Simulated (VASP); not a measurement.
# FeO (Fm-3m) in VASP: a series of runs, part 2 of 2

VASP 6.6.1. Earlier steps stand in the parts before.

## 3. Vibrations by perturbation theory, PBEsol, collinear spin, ferromagnetic start

File INCAR:

```
SYSTEM = FeO
  PREC = Accurate
  ENCUT = 520
  EDIFF = 1E-8
  ISMEAR = -1
  SIGMA = 0.05
  LREAL = .FALSE.
  LASPH = .TRUE.
  NELM = 150
  ALGO = Normal
  ISIF = 2
  LWAVE = .FALSE.
  LCHARG = .FALSE.
  ISPIN = 2
  MAGMOM = 3 0
  LORBIT = 11
  LMAXMIX = 4
  GGA = PS
  NBANDS = 18
  IBRION = 8
  NSW = 1
```

File KPOINTS:

```
Automatic mesh
0
G
  10 10 10
  0 0 0
```

File POSCAR:

```
FeO
1.0
    0.0000000000      2.1554000000      2.1554000000
    2.1554000000      0.0000000000      2.1554000000
    2.1554000000      2.1554000000      0.0000000000
Fe O
1 1
Direct
    0.0000000000      0.0000000000      0.0000000000
    0.5000000000      0.5000000000      0.5000000000
```

Potentials or basis: VASP PAW PBE potentials, release 64 (Fe, O).

Command:

```bash
> cat potpaw_PBE.64/Fe/POTCAR potpaw_PBE.64/O/POTCAR > POTCAR
> mpirun -np 1 vasp_std > vasp.out
```

OUTCAR:

```text
SYSTEM = FeO
   PREC = Accurate
   ENCUT = 520
   EDIFF = 1E-8
   ISMEAR = -1
   LREAL = .FALSE.
   LASPH = .TRUE.
   NELM = 150
   ISIF = 2
   ISPIN = 2
   LORBIT = 11
   GGA = PS
   IBRION = 8
   NSW = 1

 ion  position               nearest neighbor table
   1  0.000  0.000  0.000-   2 2.16   2 2.16   2 2.16   2 2.16   2 2.16   2 2.16
   2  0.500  0.500  0.500-   1 2.16   1 2.16   1 2.16   1 2.16   1 2.16   1 2.16

  LATTYP: Found a face centered cubic cell.
 ALAT       =     4.3108000000

  Lattice vectors:

 A1 = (   0.0000000000,   2.1554000000,   2.1554000000)
 A2 = (   2.1554000000,   0.0000000000,   2.1554000000)
 A3 = (   2.1554000000,   2.1554000000,   0.0000000000)

Analysis of symmetry for initial positions (statically):
=====================================================================
 Subroutine PRICEL returns:
 Original cell was already a primitive cell.

 Routine SETGRP: Setting up the symmetry group for a
 face centered cubic supercell.

 Subroutine GETGRP returns: Found 48 space group operations
 (whereof 48 operations were pure point group operations)
 out of a pool of 48 trial point group operations.

The static configuration has the point symmetry O_h .

Analysis of symmetry for dynamics (positions and initial velocities):
=====================================================================
 Subroutine PRICEL returns:
 Original cell was already a primitive cell.

 Routine SETGRP: Setting up the symmetry group for a
 face centered cubic supercell.

 Subroutine GETGRP returns: Found 48 space group operations
 (whereof 48 operations were pure point group operations)
 out of a pool of 48 trial point group operations.

The dynamic configuration has the point symmetry O_h .

Analysis of structural, dynamic, and magnetic symmetry:
=====================================================================
 Subroutine PRICEL returns:
 Original cell was already a primitive cell.

 Routine SETGRP: Setting up the symmetry group for a
 face centered cubic supercell.

 Subroutine GETGRP returns: Found 48 space group operations
 (whereof 48 operations were pure point group operations)
 out of a pool of 48 trial point group operations.

The overall configuration has the point symmetry O_h .

 Subroutine INISYM returns: Found 48 space group operations
 (whereof 48 operations are pure point group operations),
 and found     1 'primitive' translations

----------------------------------------------------------------------------------------

                                     Primitive cell

  volume of cell :      20.0269

  direct lattice vectors                    reciprocal lattice vectors
     0.000000000  2.155400000  2.155400000    -0.231975503  0.231975503  0.231975503
     2.155400000  0.000000000  2.155400000     0.231975503 -0.231975503  0.231975503
     2.155400000  2.155400000  0.000000000     0.231975503  0.231975503 -0.231975503

  length of vectors
     3.048195912  3.048195912  3.048195912     0.401793358  0.401793358  0.401793358

[... 1157 lines left out ...]
  -------------------------------------------------------------------------------------
  Total       -1.0341832     -1.0341832     -1.0341832      0.0000000      0.0000000      0.0000000
  in kB      -82.7359793    -82.7359793    -82.7359793      0.0000000      0.0000000      0.0000000
  external PRESSURE =     -82.7359793 kB  Pullay stress =       0.0000000 kB

 VOLUME and BASIS-vectors are now :
 -----------------------------------------------------------------------------
  energy-cutoff  :      520.00
  volume of cell :       20.03
      direct lattice vectors                 reciprocal lattice vectors
     0.000000000  2.155400000  2.155400000    -0.231975503  0.231975503  0.231975503
     2.155400000  0.000000000  2.155400000     0.231975503 -0.231975503  0.231975503
     2.155400000  2.155400000  0.000000000     0.231975503  0.231975503 -0.231975503

 POSITION                                       TOTAL-FORCE (eV/Angst)
 -----------------------------------------------------------------------------------
      0.00000      0.00000      0.00000        -0.000000     -0.000000     -0.000000
      2.15540      2.15540      2.15540         0.000000      0.000000      0.000000
 -----------------------------------------------------------------------------------
    total drift:                                0.000000     -0.000000      0.000000

  FREE ENERGIE OF THE ION-ELECTRON SYSTEM (eV)
  ---------------------------------------------------
  free  energy   TOTEN  =       -15.8457508352 eV

  energy  without entropy=      -15.8350642864  energy(sigma->0) =      -15.84040756

[... ionic steps 2 to 3 ...]

--------------------------------------- Ionic step        4  -------------------------------------------

------------------------ aborting loop because EDIFF is reached ----------------------------------------

[... ionic steps 5 to 6 ...]

--------------------------------------- Ionic step        7  -------------------------------------------

 Free energy of the ion-electron system (eV)
  ---------------------------------------------------
  ---------------------------------------------------
  free energy    TOTEN  =        -0.35581885 eV

  energy without entropy =       -0.35581885

------------------------ aborting loop because EDIFF is reached ----------------------------------------

 INTERNAL STRAIN TENSOR  FOR ION    2  DIRECTION 1   (eV/Angst):
 -----------------------------------------------------------------------------
    -0.07505 -0.00000  0.00000
     0.00000  0.04291  0.00000
    -0.00000  0.00000  0.04291

 INTERNAL STRAIN TENSOR FOR ION    2 for displacements in x,y,z  (eV/Angst):
          X           Y           Z          XY          YZ          ZX
  --------------------------------------------------------------------------------
  x     0.00000     0.00000     0.00000     0.00000     0.00000     0.00000
  y     0.00000     0.00000     0.00000     0.00000     0.00000     0.00000
  z     0.00000     0.00000     0.00000     0.00000     0.00000     0.00000

 SECOND DERIVATIVES (NOT SYMMETRIZED)
 ------------------------------------
               1X          1Y          1Z          2X          2Y          2Z
  1X    -2.422905    0.000000    0.000000    2.422905    0.000000    0.000000
  1Y     0.000000   -2.422905    0.000000    0.000000    2.422905    0.000000
  1Z     0.000000    0.000000   -2.422905    0.000000    0.000000    2.422905
  2X     2.396826    0.000000    0.000000   -2.396826    0.000000    0.000000
  2Y     0.000000    2.396826    0.000000    0.000000   -2.396826    0.000000
  2Z     0.000000    0.000000    2.396826    0.000000    0.000000   -2.396826

 Eigenvectors and eigenvalues of the dynamical matrix
 ----------------------------------------------------

   1 f  =    6.871318 THz    43.173762 2PiTHz  229.202483 cm-1    28.417473 meV
             X         Y         Z           dx          dy          dz
      0.000000  0.000000  0.000000     0.000000    0.473896    0.000000
      2.155400  2.155400  2.155400     0.000000   -0.880581    0.000000
[... 21 lines left out ...]
   6 f/i=    0.015515 THz     0.097486 2PiTHz    0.517535 cm-1     0.064166 meV
             X         Y         Z           dx          dy          dz
      0.000000  0.000000  0.000000     0.000000    0.000000    0.880581
      2.155400  2.155400  2.155400     0.000000    0.000000    0.473896

--------------------------------------------------------------------------------------------------------

 ELASTIC MODULI CONTR FROM IONIC RELAXATION (kBar)
 Direction    XX          YY          ZZ          XY          YZ          ZX
 --------------------------------------------------------------------------------
 XX           0.0000      0.0000      0.0000      0.0000      0.0000      0.0000
 YY           0.0000      0.0000      0.0000      0.0000      0.0000      0.0000
 ZZ           0.0000      0.0000      0.0000      0.0000      0.0000      0.0000
 XY           0.0000      0.0000      0.0000      0.0000      0.0000      0.0000
 YZ           0.0000      0.0000      0.0000      0.0000      0.0000      0.0000
 ZX           0.0000      0.0000      0.0000      0.0000      0.0000      0.0000
 --------------------------------------------------------------------------------

 total charge

# of ion       s       p       d       tot
------------------------------------------
    1        0.292   0.364   6.085   6.742
    2        1.551   3.415   0.000   4.966
--------------------------------------------------
tot          1.844   3.778   6.085  11.707

 magnetization (x)

# of ion       s       p       d       tot
------------------------------------------
    1        0.026   0.021   3.564   3.611
    2        0.030   0.273   0.000   0.304
--------------------------------------------------
tot          0.057   0.294   3.564   3.915
```

OSZICAR:

```text
N       E                     dE             d eps       ncg     rms          rms(c)
DAV:   1     0.703900322492E+02    0.70390E+02   -0.67211E+03  3576   0.900E+02
DAV:   2    -0.134134299352E+02   -0.83803E+02   -0.70917E+02  3472   0.205E+02
DAV:   3    -0.181208794783E+02   -0.47074E+01   -0.45710E+01  4000   0.532E+01
DAV:   4    -0.181558019286E+02   -0.34922E-01   -0.34903E-01  4140   0.430E+00
[... 49 lines left out ...]
RMM:  10    -0.355819177565E+00    0.14344E-07   -0.21985E-08 13640   0.185E-04    0.382E-05
RMM:  11    -0.355819064797E+00    0.11277E-06   -0.89429E-09 13883   0.102E-04    0.228E-05
RMM:  12    -0.355818868849E+00    0.19595E-06   -0.66033E-09 13910   0.796E-05    0.646E-06
RMM:  13    -0.355818846894E+00    0.21955E-07   -0.17435E-09 13960   0.688E-05    0.123E-06
RMM:  14    -0.355818846251E+00    0.64353E-09    0.70244E-08 12953   0.649E-05    0.502E-07
 Linear response finished
```

It took 2.4 min on 1 thread of Intel Xeon Platinum 8488C (Sapphire Rapids), shared host; peak memory 0.26 GiB.

Results:

```yaml
Net_moment: 4.00 μB per cell
Site_moments: Fe +3.61; O +0.30 μB
Valence_electrons_inside_the_program's_atomic_spheres: Fe 6.74; O 4.97
Highest_phonon_frequency_at_Γ_LO-TO_splitting_left_out: 229 cm⁻¹
```

Phonon frequencies in cm⁻¹ (negative: imaginary):
```csv
q point,frequencies
"(0.000, 0.000, 0.000)",-1 -1 -1 229 229 229
```

Caveat: the cell stands under pressure or tension, which shifts response properties; the PAW data sets were made with another functional, which shifts forces and pressure a little; a cell with one magnetic atom can't hold antiferromagnetic order, which such compounds often take.

## 4. Elastic constants, PBE, collinear spin, ferromagnetic start

File INCAR:

```
PREC = Accurate
ENCUT = 600
EDIFF = 1E-8
ISMEAR = -1
SIGMA = 0.05
LREAL = F
LASPH = T
NELM = 150
ALGO = Normal
ISIF = 3
LWAVE = F
LCHARG = F
ISPIN = 2
MAGMOM = 3 0
LORBIT = 11
LMAXMIX = 4
GGA = PE
IBRION = 6
NFREE = 2
POTIM = 0.015
NSW = 1
```

File KPOINTS:

```
regular mesh
0
Gamma
  8 8 8
```

POSCAR is that of step 3.

Potentials or basis: VASP PAW PBE potentials, release 64 (Fe, O).

Command:

```bash
> cat potpaw_PBE.64/Fe/POTCAR potpaw_PBE.64/O/POTCAR > POTCAR
> mpirun -np 1 vasp_std > vasp.out
```

OUTCAR:

```text
PREC = Accurate
   ENCUT = 600
   EDIFF = 1E-8
   ISMEAR = -1
   LREAL = F
   LASPH = T
   NELM = 150
   ISIF = 3
   ISPIN = 2
   LORBIT = 11
   GGA = PE
   IBRION = 6
   NFREE = 2
   POTIM = 0.015
   NSW = 1

 ion  position               nearest neighbor table
   1  0.000  0.000  0.000-   2 2.16   2 2.16   2 2.16   2 2.16   2 2.16   2 2.16
   2  0.500  0.500  0.500-   1 2.16   1 2.16   1 2.16   1 2.16   1 2.16   1 2.16

  LATTYP: Found a face centered cubic cell.
 ALAT       =     4.3108000000

  Lattice vectors:

 A1 = (   0.0000000000,   2.1554000000,   2.1554000000)
 A2 = (   2.1554000000,   0.0000000000,   2.1554000000)
 A3 = (   2.1554000000,   2.1554000000,   0.0000000000)

Analysis of symmetry for initial positions (statically):
=====================================================================
 Subroutine PRICEL returns:
 Original cell was already a primitive cell.

 Routine SETGRP: Setting up the symmetry group for a
 face centered cubic supercell.

 Subroutine GETGRP returns: Found 48 space group operations
 (whereof 48 operations were pure point group operations)
 out of a pool of 48 trial point group operations.

The static configuration has the point symmetry O_h .

Analysis of symmetry for dynamics (positions and initial velocities):
[... 1183 lines left out ...]
 INTERNAL STRAIN TENSOR FOR ION    1 for displacements in x,y,z  (eV/Angst):
          X           Y           Z          XY          YZ          ZX
  --------------------------------------------------------------------------------
  x    -0.00000     0.00000     0.00000    -0.00000     0.00000    -0.00000
  y    -0.00000    -0.00000    -0.00000    -0.00000    -0.00000     0.00000
  z     0.00000    -0.00000     0.00000     0.00000    -0.00000     0.00000

 INTERNAL STRAIN TENSORS FROM DISPLACED ATOMS
 ============================================

 INTERNAL STRAIN TENSOR FOR ION    1 for displacements in x,y,z  (eV/Angst):
          X           Y           Z          XY          YZ          ZX
  --------------------------------------------------------------------------------
  x     0.00000     0.00000     0.00000     0.00000     0.00000     0.00000
  y     0.00000     0.00000     0.00000     0.00000     0.00000     0.00000
  z     0.00000     0.00000     0.00000     0.00000     0.00000     0.00000

 INTERNAL STRAIN TENSOR FOR ION    2 for displacements in x,y,z  (eV/Angst):
          X           Y           Z          XY          YZ          ZX
  --------------------------------------------------------------------------------
  x     0.00000     0.00000     0.00000     0.00000     0.00000     0.00000
  y     0.00000     0.00000     0.00000     0.00000     0.00000     0.00000
  z     0.00000     0.00000     0.00000     0.00000     0.00000     0.00000

 Eigenvectors and eigenvalues of the dynamical matrix
 ----------------------------------------------------

   1 f  =    7.673922 THz    48.216671 2PiTHz  255.974472 cm-1    31.736775 meV
             X         Y         Z           dx          dy          dz
      0.000000  0.000000  0.000000    -0.472655    0.000000    0.000000
      2.155400  2.155400  2.155400     0.881247    0.000000    0.000000
[... 21 lines left out ...]
   6 f/i=    0.006522 THz     0.040977 2PiTHz    0.217543 cm-1     0.026972 meV
             X         Y         Z           dx          dy          dz
      0.000000  0.000000  0.000000     0.000000    0.000000    0.881247
      2.155400  2.155400  2.155400     0.000000    0.000000    0.472655

--------------------------------------------------------------------------------------------------------

 ELASTIC MODULI CONTR FROM IONIC RELAXATION (kBar)
 Direction    XX          YY          ZZ          XY          YZ          ZX
 --------------------------------------------------------------------------------
 XX           0.0000      0.0000      0.0000      0.0000      0.0000      0.0000
 YY           0.0000      0.0000      0.0000      0.0000      0.0000      0.0000
 ZZ           0.0000      0.0000      0.0000      0.0000      0.0000      0.0000
 XY           0.0000      0.0000      0.0000      0.0000      0.0000      0.0000
 YZ           0.0000      0.0000      0.0000      0.0000      0.0000      0.0000
 ZX           0.0000      0.0000      0.0000      0.0000      0.0000      0.0000
 --------------------------------------------------------------------------------

 TOTAL ELASTIC MODULI (kBar)
 Direction    XX          YY          ZZ          XY          YZ          ZX
 --------------------------------------------------------------------------------
 XX        2553.4702   1496.0563   1496.0563     -0.0000      0.0000     -0.0000
 YY        1496.0563   2553.4702   1496.0563      0.0000     -0.0000     -0.0000
 ZZ        1496.0563   1496.0563   2553.4702      0.0000      0.0000      0.0000
 XY          -0.0000      0.0000      0.0000    296.7662      0.0000      0.0000
 YZ           0.0000     -0.0000      0.0000      0.0000    296.7662      0.0000
 ZX          -0.0000     -0.0000      0.0000      0.0000      0.0000    296.7662
 --------------------------------------------------------------------------------

 total charge

# of ion       s       p       d       tot
------------------------------------------
    1        0.287   0.358   6.087   6.732
    2        1.553   3.440   0.000   4.992
--------------------------------------------------
tot          1.840   3.798   6.087  11.724

 magnetization (x)

# of ion       s       p       d       tot
------------------------------------------
    1        0.027   0.021   3.570   3.618
    2        0.030   0.271   0.000   0.301
--------------------------------------------------
tot          0.057   0.293   3.570   3.920
```

Wall time 6.7 min (1 thread of Intel Xeon Platinum 8488C (Sapphire Rapids), shared host); peak memory 0.28 GiB.

What came out:

```yaml
Net_moment: 4.00 μB per cell
Site_moments: Fe +3.62; O +0.30 μB
Valence_electrons_inside_the_program's_atomic_spheres: Fe 6.73; O 4.99
Elastic_constants_C11_C12_C44: 255, 150, 30 GPa
Voigt_bulk_modulus: 185 GPa
Highest_phonon_frequency_at_Γ_LO-TO_splitting_left_out: 256 cm⁻¹
```

Phonon frequencies in cm⁻¹ (negative: imaginary):
```csv
q point,frequencies
"(0.000, 0.000, 0.000)",0 0 0 256 256 256
```

Elastic tensor in Voigt notation (GPa, in the Cartesian axes of the cell as first typed):
```
255 150 150   0   0   0
150 255 150   0   0   0
150 150 255   0   0   0
  0   0   0  30   0   0
  0   0   0   0  30   0
  0   0   0   0   0  30
```

Clamped-ion elastic tensor (GPa):
```
255 150 150   0   0   0
150 255 150   0   0   0
150 150 255   0   0   0
  0   0   0  30   0   0
  0   0   0   0  30   0
  0   0   0   0   0  30
```

Caveat: a cell with one magnetic atom can't hold antiferromagnetic order, which such compounds often take.

## 5. Overview

| task | level | k mesh | cutoff (eV) | ions in elastic constants | moment (μB) |
| --- | --- | --- | --- | --- | --- |
| vibrations by perturbation theory | PBE | 8 × 8 × 8 | 520 | - | 4.00 |
| vibrations by perturbation theory | PBEsol | 10 × 10 × 10 | 520 | - | 4.00 |
| elastic constants | PBE | 8 × 8 × 8 | 600 | relaxed | 4.00 |

Alike in all rows: potentials or basis VASP PAW PBE potentials, release 64 (Fe, O); spin collinear, ferromagnetic start; cell as given; smearing fermi-dirac 0.05 eV.

Caveats: a cell with one magnetic atom can't hold antiferromagnetic order, which such compounds often take; the cell stands under pressure or tension, which shifts response properties (at least some runs); the PAW data sets were made with another functional, which shifts forces and pressure a little (at least some runs).

Total energies depend on the potentials used, so only differences within one code and one set of settings carry meaning.
